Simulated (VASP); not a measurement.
# S (P4_2/mnm) in VASP: settings compared

Aim: see how the results for S move with the level of theory and the settings. Levels: PBE, PBEsol. Tasks: single point.

All numbers are computed with VASP 6.6.1; they aren't measurements. Logs are shortened: lines on timing, memory, paths and dates and some standing lists are left out, and cuts for length are marked.

### 1 The cell of the first run

It takes space group P4_2/mnm (No. 136, tetragonal). The conventional cell has a = 5.678 Å, b = 5.678 Å, c = 2.950 Å, α = 90.00°, β = 90.00°, γ = 90.00°. S (site symmetry m2m) has 1 S at 1.87 Å within 2.5 Å.

### 2 Single point, PBE

The input, INCAR:

```
PREC     = Accurate       # precision mode
ENCUT    = 500            # plane-wave cutoff, eV
EDIFF    = 1E-6           # SCF threshold, eV
ISMEAR   = 0              # smearing method
SIGMA    = 0.058          # smearing width, eV
LREAL    = F              # projectors in reciprocal space
LASPH    = T              # aspherical terms in the spheres
NELM     = 120            # most SCF steps
ALGO     = Normal         # electronic algorithm
ISIF     = 2              # what is computed and relaxed
LWAVE    = F              # write WAVECAR
LCHARG   = F              # write CHGCAR
GGA      = PE             # functional
NBANDS   = 20             # bands
GGA_COMPAT= F
```

The input, KPOINTS:

```
regular mesh
0
Gamma
  4 4 6
```

The input, POSCAR:

```
S
1.0
    5.6780537900      0.0000000000      0.0000000000
    0.0000000000      5.6780537900      0.0000000000
    0.0000000000      0.0000000000      2.9496155800
S
4
Direct
    0.8833913800      0.8833913800      0.5000000000
    0.1166086200      0.1166086200      0.5000000000
    0.3833913800      0.6166086200      0.0000000000
    0.6166086200      0.3833913800      0.0000000000
```

Potentials or basis: VASP PAW PBE potentials, release 64 (S).

Command:

```bash
> cat potpaw_PBE.64/S/POTCAR > POTCAR
> mpirun -np 1 vasp_std > vasp.out
```

OUTCAR:

```text
PREC = Accurate
   ENCUT = 500
   EDIFF = 1E-6
   ISMEAR = 0
   LREAL = F
   LASPH = T
   NELM = 120
   ISIF = 2
   GGA = PE

 ion  position               nearest neighbor table
   1  0.883  0.883  0.500-   2 1.87
   2  0.117  0.117  0.500-   1 1.87
   3  0.383  0.617  0.000-   4 1.87
   4  0.617  0.383  0.000-   3 1.87

  LATTYP: Found a simple tetragonal cell.
 ALAT       =     5.6780537900
 C/A-ratio  =     0.5194765124

  Lattice vectors:

 A1 = (   5.6780537900,   0.0000000000,   0.0000000000)
 A2 = (   0.0000000000,   5.6780537900,   0.0000000000)
 A3 = (   0.0000000000,   0.0000000000,   2.9496155800)

Analysis of symmetry for initial positions (statically):
=====================================================================
 Subroutine PRICEL returns:
 Original cell was already a primitive cell.

 Routine SETGRP: Setting up the symmetry group for a
 simple tetragonal supercell.

 Subroutine GETGRP returns: Found 16 space group operations
 (whereof  8 operations were pure point group operations)
 out of a pool of 16 trial point group operations.

The static configuration has the point symmetry D_2h.
 The point group associated with its full space group is D_4h.

Analysis of symmetry for dynamics (positions and initial velocities):
=====================================================================
 Subroutine PRICEL returns:
 Original cell was already a primitive cell.

 Routine SETGRP: Setting up the symmetry group for a
 simple tetragonal supercell.

 Subroutine GETGRP returns: Found 16 space group operations
 (whereof  8 operations were pure point group operations)
 out of a pool of 16 trial point group operations.

The dynamic configuration has the point symmetry D_2h.
 The point group associated with its full space group is D_4h.

 Subroutine INISYM returns: Found 16 space group operations
 (whereof  8 operations are pure point group operations),
 and found     1 'primitive' translations

----------------------------------------------------------------------------------------

                                     Primitive cell

  volume of cell :      95.0965

  direct lattice vectors                    reciprocal lattice vectors
     5.678053790  0.000000000  0.000000000     0.176116683  0.000000000  0.000000000
     0.000000000  5.678053790  0.000000000     0.000000000  0.176116683  0.000000000
     0.000000000  0.000000000  2.949615580     0.000000000  0.000000000  0.339027230

  length of vectors
     5.678053790  5.678053790  2.949615580     0.176116683  0.176116683  0.339027230

  position of ions in fractional coordinates (direct lattice)
     0.883391380  0.883391380  0.500000000
     0.116608620  0.116608620  0.500000000
     0.383391380  0.616608620  0.000000000
     0.616608620  0.383391380  0.000000000

  ion indices of the primitive-cell ions
   primitive index   ion index
                 1           1
                 2           2
                 3           3
                 4           4

----------------------------------------------------------------------------------------

 KPOINTS: regular mesh

Automatic generation of k-mesh.
 Grid dimensions read from file:
 generate k-points for:    4    4    6

 Generating k-lattice:

  Cartesian coordinates                     Fractional coordinates (reciprocal lattice)
     0.044029171  0.000000000  0.000000000     0.250000000  0.000000000  0.000000000
     0.000000000  0.044029171  0.000000000     0.000000000  0.250000000  0.000000000
     0.000000000  0.000000000  0.056504538     0.000000000  0.000000000  0.166666667

  Length of vectors
     0.044029171  0.044029171  0.056504538

  Shift w.r.t. Gamma in fractional coordinates (k-lattice)
     0.000000000  0.000000000  0.000000000

 Subroutine IBZKPT returns following result:
 ===========================================

 Found     24 irreducible k-points:

 Following reciprocal coordinates:
            Coordinates               Weight
  0.000000  0.000000  0.000000      1.000000
  0.250000  0.000000  0.000000      4.000000
  0.500000  0.000000  0.000000      2.000000
  0.250000  0.250000  0.000000      4.000000
  0.500000  0.250000  0.000000      4.000000
  0.500000  0.500000  0.000000      1.000000
[... 16 lines left out ...]
  0.500000  0.250000  0.500000      4.000000
  0.500000  0.500000  0.500000      1.000000
   k-points           NKPTS =     24   k-points in BZ     NKDIM =     24   number of bands    NBANDS=     20
   number of dos      NEDOS =    301   number of ions     NIONS =      4
   total plane-waves  NPLWV =  42336
   dimension x,y,z NGX =    42 NGY =   42 NGZ =   24
   dimension x,y,z NGXF=    84 NGYF=   84 NGZF=   48
   ions per type =               4
   NGX,Y,Z   is equivalent  to a cutoff of  12.30, 12.30, 13.53 a.u.
   NGXF,Y,Z  is equivalent  to a cutoff of  24.59, 24.59, 27.05 a.u.
 SYSTEM =  unknown system
   PREC   = accura    normal or accurate (medium, high low for compatibility)
   ISTART =      0    job   : 0-new  1-cont  2-samecut
   ICHARG =      2    charge: 1-file 2-atom 10-const
   ISPIN  =      1    spin polarized calculation?
   LNONCOLLINEAR =      F non collinear calculations
   LSORBIT =      F    spin-orbit coupling
   LASPH  =      T    aspherical Exc in radial PAW
   ENCUT  =  500.0 eV  36.75 Ry    6.06 a.u.  10.35 10.35  5.38*2*pi/ulx,y,z
   NELM   =    120;   NELMIN=  2; NELMDL= -5     # of ELM steps
   EDIFF  = 0.1E-05   stopping-criterion for ELM
   LREAL  =      F    real-space projection
   EDIFFG = 0.1E-04   stopping-criterion for IOM
   NSW    =      0    number of steps for IOM
   IBRION =     -1    ionic relax: 0-MD 1-quasi-New 2-CG
   NFREE  =      0    steps in history (QN), initial steepest desc. (CG)
   ISIF   =      2    stress and relaxation
   ISYM   =      2    0-nonsym 1-usesym 2-fastsym
   POTIM  = 0.5000    time-step for ionic-motion
   TEBEG  =    0.0;   TEEND  =   0.0 temperature during run
   PSTRESS=    0.0 pullay stress
   NELECT =      24.0000    total number of electrons
   NUPDOWN=      -1.0000    fix difference up-down
   EMIN   =  10.00;   EMAX   =-10.00  energy-range for DOS
   EFERMI =   0.00;   METHOD = LEGACY
   ISMEAR =     0;   SIGMA  =   0.06  broadening in eV -4-tet -1-fermi 0-gaus
   EFERMI_NEDOS =   21; number of points for ismear=-14 and -15
   IALGO  =     38    algorithm
   IMIX   =      4    mixing-type and parameters
     AMIX     =   0.40;   BMIX     =  1.00
     AMIX_MAG =   1.60;   BMIX_MAG =  1.00
  volume/ion in A,a.u.               =      23.77       160.44
  Fermi-wavevector in a.u.,A,eV,Ry     =   1.034563  1.955041 14.562607  1.070321
  Thomas-Fermi vector in A             =   2.168865
   LORBIT       =      0    0 simple, 1 ext, 2 COOP (PROOUT), +10 PAW based schemes
   GGA     = PE    functional components
   LHFCALC =     F    Hartree Fock is set to
   AEXX    =    0.0000 exact exchange contribution
   IVDW    =     0    specifies the selected vdW correction
   LEPSILON=     F    determine dielectric tensor
   LRPA    =     F    only Hartree local field effects (RPA)
 non-spin polarized calculation
 Gauss-broadening in eV      SIGMA  =   0.06
  energy-cutoff  :      500.00
  volume of cell :       95.10
 maximum number of plane-waves:      2439
 NGX is ok and might be reduce to    42

 number of electron      23.9999999 magnetization

 Free energy of the ion-electron system (eV)
  ---------------------------------------------------
  ext. energy  EPLUGINS =         0.00000000
  ---------------------------------------------------
  free energy    TOTEN  =       -15.24830107 eV

  energy without entropy =      -15.24355728  energy(sigma->0) =      -15.24592917

 E-fermi :   3.2311     XC(G=0):  -8.8054

 val. band max:        3.2081846217   @ k =   0.5000   0.0000   0.3333
 cond. band min:       3.2919900738   @ k =   0.2500   0.2500   0.0000
 fundamental gap:      0.0838054520
 Fermi energy:         3.2310760622

 k-point     1 :       0.0000    0.0000    0.0000
  band No.  band energies     occupation
      1     -13.5512      2.00000
      2     -12.9952      2.00000
      3      -7.7188      2.00000
      4      -7.7188      2.00000
      5      -2.3720      2.00000
      6      -1.9084      2.00000
[... 12 lines left out ...]
     19      10.8861      0.00000
     20      11.2961      0.00000

 k-point     2 :       0.2500    0.0000    0.0000
  band No.  band energies     occupation
      1     -13.4743      2.00000
      2     -13.0812      2.00000
      3      -7.7095      2.00000
      4      -7.7059      2.00000
      5      -2.7356      2.00000
      6      -2.4917      2.00000
[... 12 lines left out ...]
     19      11.1468      0.00000
     20      11.3728      0.00000

 k-point     3 :       0.5000    0.0000    0.0000
  band No.  band energies     occupation
      1     -13.2823      2.00000
      2     -13.2823      2.00000
      3      -7.6961      2.00000
      4      -7.6961      2.00000
      5      -2.8959      2.00000
      6      -2.8959      2.00000
[... 12 lines left out ...]
     19      10.8358      0.00000
     20      10.8358      0.00000

 k-point     4 :       0.2500    0.2500    0.0000
  band No.  band energies     occupation
      1     -13.4152      2.00000
      2     -13.1364      2.00000
      3      -7.7829      2.00000
      4      -7.6968      2.00000
      5      -2.8920      2.00000
      6      -2.0676      2.00000
[... 429 lines left out ...]
 k-point    23 :       0.5000    0.2500    0.5000
  band No.  band energies     occupation
      1     -12.2496      2.00000
      2     -12.2496      2.00000
      3      -6.4289      2.00000
      4      -6.4289      2.00000
      5      -3.0056      2.00000
      6      -3.0056      2.00000
[... 12 lines left out ...]
     19      10.4269      0.00000
     20      10.4269      0.00000

 k-point    24 :       0.5000    0.5000    0.5000
  band No.  band energies     occupation
      1     -12.2462      2.00000
      2     -12.2462      2.00000
      3      -6.4328      2.00000
      4      -6.4328      2.00000
      5      -3.0577      2.00000
      6      -3.0577      2.00000
[... 12 lines left out ...]
     19      10.9106      0.00000
     20      10.9106      0.00000

------------------------ aborting loop because EDIFF is reached ----------------------------------------

  FORCE on cell =-STRESS in cart. coord.  units (eV):
  Direction    XX          YY          ZZ          XY          YZ          ZX
  --------------------------------------------------------------------------------------
  -------------------------------------------------------------------------------------
  Total        1.4500280      1.4500280      0.2020569      0.0000000      0.0000000      0.0000000
  in kB       24.4299477     24.4299477      3.4042381      0.0000000      0.0000000      0.0000000
  external PRESSURE =      17.4213779 kB  Pullay stress =       0.0000000 kB

 VOLUME and BASIS-vectors are now :
 -----------------------------------------------------------------------------
  energy-cutoff  :      500.00
  volume of cell :       95.10
      direct lattice vectors                 reciprocal lattice vectors
     5.678053790  0.000000000  0.000000000     0.176116683  0.000000000  0.000000000
     0.000000000  5.678053790  0.000000000     0.000000000  0.176116683  0.000000000
     0.000000000  0.000000000  2.949615580     0.000000000  0.000000000  0.339027230

 POSITION                                       TOTAL-FORCE (eV/Angst)
 -----------------------------------------------------------------------------------
      5.01594      5.01594      1.47481        -0.399578     -0.399578     -0.000000
      0.66211      0.66211      1.47481         0.399578      0.399578      0.000000
      2.17692      3.50114      0.00000        -0.399578      0.399578      0.000000
      3.50114      2.17692      0.00000         0.399578     -0.399578      0.000000
 -----------------------------------------------------------------------------------
    total drift:                                0.000000      0.000000     -0.000000

  FREE ENERGIE OF THE ION-ELECTRON SYSTEM (eV)
  ---------------------------------------------------
  free  energy   TOTEN  =       -15.2483010707 eV

  energy  without entropy=      -15.2435572756  energy(sigma->0) =      -15.24592917
```

Run time: 30 s. Hardware: 1 thread of Intel Xeon Platinum 8259CL at 2.50GHz (Skylake/Cascade Lake), shared host; peak memory 0.19 GiB.

What came out:

| Quantity | Value |
| --- | --- |
| Free energy | -15.2483 eV |
| Pressure | 1.7 GPa |
| Largest force | 0.565 eV/Å |
| Band gap on the k mesh | zero (bands 12 and 13 overlap by 1.98 eV) |

Forces on the atoms (eV/Å):
```
S   -0.400 -0.400  0.000
S    0.400  0.400  0.000
S   -0.400  0.400  0.000
S    0.400 -0.400  0.000
```

Stress tensor (GPa, compression positive):
```
2.44 0.00 0.00
0.00 2.44 0.00
0.00 0.00 0.34
```

Levels at points of the mesh, in eV from the Fermi level:
```
           k point  band 9  band 10  band 11  band 12  band 13  band 14  band 15  band 16
(0.00, 0.00, 0.00)   -2.54    -1.34    -0.85     0.75     2.57     2.57     4.57     4.57
(0.50, 0.00, 0.00)   -1.11    -1.11    -0.85    -0.85     2.58     2.58     3.27     3.27
(0.50, 0.50, 0.00)   -1.09    -1.09    -0.56    -0.56     2.53     2.53     4.33     4.33
(0.00, 0.00, 0.50)   -3.69    -3.69    -2.01    -2.01    -0.09    -0.09     3.91     3.91
(0.50, 0.00, 0.50)   -3.46    -3.46    -2.43    -2.43     0.27     0.27     5.16     5.16
(0.50, 0.50, 0.50)   -4.09    -4.09    -1.71    -1.71     0.46     0.46     3.95     3.95
```

Caveat: this functional lacks dispersion, which holds the molecules together, so the pressure and a relaxed volume are unreliable.

### 3 Single point, PBEsol

Changes to INCAR since step 2:

```diff
@@ -4,3 +4,3 @@
 ISMEAR   = 0              # smearing method
-SIGMA    = 0.058          # smearing width, eV
+SIGMA    = 0.1            # smearing width, eV
 LREAL    = F              # projectors in reciprocal space
@@ -12,3 +12,3 @@
 LCHARG   = F              # write CHGCAR
-GGA      = PE             # functional
+GGA      = PS             # functional
 NBANDS   = 20             # bands
```

The input, KPOINTS:

```
Automatic mesh
0
Gamma
  4 4 6
```

POSCAR is that of step 2.

Potentials or basis: VASP PAW PBE potentials, release 64 (S).

Command:

```bash
> cat potpaw_PBE.64/S/POTCAR > POTCAR
> mpirun -np 1 vasp_std > vasp.out
```

Run time: 45 s. Hardware: 1 thread of Intel Xeon Platinum 8259CL at 2.50GHz (Skylake/Cascade Lake), shared host; peak memory 0.19 GiB.

Results (log left out):

| Item | Value |
| --- | --- |
| Free energy | -16.4706 eV |
| Pressure | -0.6 GPa |
| Largest force | 0.522 eV/Å |
| Band gap on the k mesh | zero (bands 12 and 13 overlap by 2.03 eV) |

Forces in eV/Å, atoms in the order of the input:
```
S   -0.369 -0.369  0.000
S    0.369  0.369  0.000
S   -0.369  0.369  0.000
S    0.369 -0.369  0.000
```

Stress tensor (GPa, compression positive):
```
 0.29  0.00  0.00
 0.00  0.29  0.00
 0.00  0.00 -2.52
```

Levels at points of the mesh, in eV from the Fermi level:
```
           k point  band 10  band 11  band 12  band 13  band 14  band 15
(0.00, 0.00, 0.00)    -1.32    -0.82     0.79     2.61     2.61     4.55
(0.50, 0.00, 0.00)    -1.08    -0.85    -0.85     2.62     2.62     3.18
(0.50, 0.50, 0.00)    -1.07    -0.55    -0.55     2.57     2.57     4.30
(0.00, 0.00, 0.50)    -3.71    -2.01    -2.01    -0.08    -0.08     3.82
(0.50, 0.00, 0.50)    -3.46    -2.45    -2.45     0.30     0.30     5.14
(0.50, 0.50, 0.50)    -4.06    -1.71    -1.71     0.50     0.50     3.85
```

Caveat: this functional lacks dispersion, which holds the molecules together, so the pressure and a relaxed volume are unreliable; the PAW data sets were made with another functional, which shifts forces and pressure a little.

The gap in the log of VASP goes by the Fermi energy; the results here count the filled bands.